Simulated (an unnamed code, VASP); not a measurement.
# One calculation of BaCaF4, two programs

Contents of POSCAR:

```
BaCaF4
1.0
    4.0706559646      0.0000000000      0.0000000000
    0.0000000000      4.0706559646      0.0000000000
    0.0000000000      0.0000000000      5.9647005680
Ba F Ca
1 4 1
Direct
    0.0000000000      0.0000000000      0.0000000000
    0.0000000000      0.5000000000      0.7227238450
    0.0000000000      0.5000000000      0.2772761550
    0.5000000000      0.0000000000      0.2772761550
    0.5000000000      0.0000000000      0.7227238450
    0.5000000000      0.5000000000      0.5000000000
```

INCAR.step1

```
SYSTEM = BaCaF4
  PREC = Accurate
  ENCUT = 520
  EDIFF = 1E-5
  ISMEAR = 0
  SIGMA = 0.01
  LREAL = .FALSE.
  LASPH = .TRUE.
  NELM = 100
  ALGO = Normal
  ISIF = 2
  LWAVE = .TRUE.
  NBANDS = 33
  GGA = PE
  KPAR = 4
```

Contents of INCAR.step2:

```
SYSTEM = BaCaF4
  PREC = Accurate
  ENCUT = 520
  EDIFF = 1E-6
  ISMEAR = 0
  SIGMA = 0.01
  LREAL = .FALSE.
  LASPH = .TRUE.
  NELM = 100
  ALGO = Normal
  ISIF = 2
  LWAVE = .FALSE.
  LCHARG = .TRUE.
  GGA = PE
  LHFCALC = .TRUE.
  AEXX = 0.25
  PRECFOCK = Fast
  LVHAR = .TRUE.
  NBANDS = 33
  ISTART = 1
  KPAR = 4
```

File KPOINTS:

```
regular mesh
0
G
  4 4 4
  0 0 0
```

Input for the unnamed code:

```yaml
crystal:
  lattice:
    - [4.0706559646, 0.0, 0.0]
    - [0.0, 4.0706559646, 0.0]
    - [0.0, 0.0, 5.964700568]
  atoms:
    - { symbol: Ba, position: [0.0, 0.0, 0.0] }
    - { symbol: F, position: [0.0, 0.5, 0.722723845] }
    - { symbol: F, position: [0.0, 0.5, 0.277276155] }
    - { symbol: Ca, position: [0.5, 0.5, 0.5] }
    - { symbol: F, position: [0.5, 0.0, 0.277276155] }
    - { symbol: F, position: [0.5, 0.0, 0.722723845] }
kpoints:
  mp_grid: { grid: [4, 4, 4] }
  band_path:
    path:
      - [0.0, 0.0, 0.0]
      - [0.0, 0.5, 0.0]
      - [0.5, 0.5, 0.0]
      - [0.0, 0.0, 0.5]
      - [0.0, 0.5, 0.5]
      - [0.5, 0.5, 0.5]
      - [0.322917, 0.322917, -0.5]
    npoints: 1
hamiltonian:
  xc: pbe0
scf:
  occupations: { method: fixed }
  n_extra_bands: 5
output:
  forces: true
  stress: true
  eigenvalues: true
```

Alike in both runs: task single point; functional PBE0; k mesh 4 × 4 × 4; no spin polarisation.

|  | VASP | unnamed code |
| --- | --- | --- |
| version | VASP 6.6.1 | unnamed code |
| potentials or method | VASP PAW PBE potentials, release 64 (Ba_sv, F, Ca_sv) | plane waves, PAW |
| plane-wave cutoff (eV) | 520 | 420 |
| occupations | gaussian, width 0.01 eV | fixed |
| valence electrons in the cell | 48 | 48 |

VASP gave:

* gap on the k mesh at the Fermi level (eV): 8.92
* pressure (GPa): 1.5
* rms of the force components (eV/Å): 0.007

Problem. Estimate the unnamed code's values.

Solution. gap on the k mesh at the Fermi level (eV): 8.98; pressure (GPa): 0.6; rms of the force components (eV/Å): 0.036.

The unnamed code's warnings: stress exchange threshold loose, stress scf threshold loose.

Spin-orbit coupling is off throughout.

Time and hardware:

|  | unnamed code | VASP |
| --- | --- | --- |
| wall time | 59 s | not given |
| run on | 4 threads | 4 cores (one MPI rank each) |
| processor | Arm Neoverse V2 | Intel Xeon Platinum 8488C (Sapphire Rapids) |
| launch command | `dft run input.yaml --threads 4 --pin off --max-ram 6451MiB --backend cpu --events-out ev --progress --plain --runs-dir out` | `mpirun -np 4 vasp_std > vasp.out` |

Each run was timed once on a host shared with other jobs, which can slow it. A time includes anything else that the run computed. The unnamed code was a development build. These times show the scale of the cost.
